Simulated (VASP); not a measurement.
A run of VASP 6.6.1:

INCAR

```
ALGO     = Normal         # electronic algorithm
EDIFF    = 1E-6           # SCF threshold, eV
ENCUT    = 520            # plane-wave cutoff, eV
GGA      = PE             # functional
ISIF     = 2              # what is computed and relaxed
ISMEAR   = 0              # smearing method
LASPH    = T              # aspherical terms in the spheres
LCHARG   = F              # write CHGCAR
LREAL    = F              # projectors in reciprocal space
LWAVE    = F              # write WAVECAR
NBANDS   = 18             # bands
NELM     = 60             # most SCF steps
PREC     = Accurate       # precision mode
SIGMA    = 0.15           # smearing width, eV
```

Contents of KPOINTS:

```
k-points
0
Gamma
  12 12 12
```

POSCAR

```
BiTe
1.0
    2.3895348533      1.3987509848      3.2930648768
   -2.4558806924      1.3987509848      3.3415190322
   -0.0331729195     -2.7975019696      3.3172919545
Bi Te
1 1
Direct
    0.5000000000      0.5000000000      0.5000000000
    0.0000000000      0.0000000000      0.0000000000
```

Potentials or basis: VASP PAW PBE potentials, release 64 (Bi_d, Te).

Launch:

```bash
$ cat potpaw_PBE.64/Bi_d/POTCAR potpaw_PBE.64/Te/POTCAR > POTCAR
$ mpirun -np 1 vasp_std > vasp.out
```

Hardware: 1 thread of AMD EPYC (Zen 3), with other jobs on the host.

Problem. Estimate the wall time of this run.

Solution. Wall time 17 min on 1 thread of AMD EPYC (Zen 3), on a shared host, peak memory 1 GiB. Counts: scf iterations 12, k points 868.
